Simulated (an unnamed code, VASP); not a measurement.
# TiB2 in VASP and in the unnamed code

```
Ti B
1.0
    -1.51602   -2.62583    0.00000
     1.51602   -2.62583    0.00000
    -0.15160   -0.26258   12.47026
Ti B
3 6
Direct
  0.92892 0.00000 0.71083
  0.98061 0.00000 0.19385
  0.95477 0.00000 0.45234
  0.66021 0.66667 0.06461
  0.63436 0.66667 0.32310
  0.60851 0.66667 0.58159
  0.32687 0.33333 0.06461
  0.30102 0.33333 0.32310
  0.27517 0.33333 0.58159
```

Alike in both runs: task single point; functional PBE; k mesh 15 × 15 × 4; occupations gaussian, width 0.15 eV; no spin polarisation.

|  | VASP | unnamed code |
| --- | --- | --- |
| version | VASP 6.6.1 | unnamed code |
| potentials or method | VASP PAW PBE potentials, release 64 (Ti_sv, B) | scalar-relativistic, plane waves, PAW |
| plane-wave cutoff (eV) | 520 | 520 |
| valence electrons in the cell | 54 | 54 |

|  | VASP | unnamed code | unnamed code less VASP |
| --- | --- | --- | --- |
| gap on the k mesh at the Fermi level (eV) | none | none | - |
| pressure (GPa) | -3.4 | -3.5 | -0.10 |
| traceless stress, the component that is largest in VASP (GPa) | -2.35 | -2.36 | -0.012 |
| rms of the force components (eV/Å) | 0.278 | 0.280 | +0.0022 |

Atom by atom the forces differ by 0.004 eV/Å (rms over components). A gap of «none» marks a metal or a gap that the smearing closes.

Cost of the runs:

|  | VASP | unnamed code |
| --- | --- | --- |
| wall time | not given | 61 s |
| run on | 1 core | 2 threads |
| processor | AMD EPYC 9R45 (Zen 5) | Arm Neoverse V1 |
| launch command | `mpirun -np 1 vasp_std > vasp.out` | `dft run input.yaml --threads 2 --pin off --max-ram 4096MiB --backend cpu --events-out ev --progress --plain --runs-dir out` |

Each run was timed once on a host shared with other jobs, which can slow it. A run may also have computed things that aren't shown. The unnamed code was a development build.
